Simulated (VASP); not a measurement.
Here is a VASP 6.6.1 calculation.

The input INCAR:

```
  PREC = Accurate
  ENCUT = 520
  EDIFF = 1E-6
  ISMEAR = 1
  SIGMA = 0.1
  LREAL = F
  LASPH = T
  NELM = 60
  ALGO = Fast
  ISIF = 2
  LWAVE = F
  LCHARG = F
  GGA = CA
  NBANDS = 19
```

File KPOINTS:

```
Automatic mesh
0
Gamma
  18 18 18
```

File POSCAR:

```
Cr
1.0
    2.7742029314      0.0000000000      0.0000000000
    0.0000000000      2.7742029314      0.0000000000
    0.0000000000      0.0000000000      2.7959174171
Cr
2
Direct
    0.0000000000      0.0000000000      0.0000000000
    0.5000000000      0.5000000000      0.5000000000
```

Potentials or basis: VASP PAW LDA potentials, release 64 (Cr_pv).

Run with:

```console
$ cat potpaw_LDA.64/Cr_pv/POTCAR > POTCAR
$ mpirun -np 1 vasp_std > vasp.out
```

Question: What does it give for the band gap on the k mesh?

Answer: Zero (bands 12 and 13 overlap by 1.73 eV).

Question: What does it give for the pressure?

Answer: 2.2 GPa.

Stress tensor (GPa, compression positive):
```
 3.29  0.00  0.00
 0.00  3.29  0.00
 0.00  0.00 -0.02
```

Caveat: the run has no spin polarisation. Spin polarisation is off, so any magnetic state and its effect on volume and gap are missing.

Run time: the LDA single point behind this (2 atoms in its input) took 80 s of wall time on one MPI rank of Intel Xeon 6975P-C (Granite Rapids). The host was shared, so the time is rough.
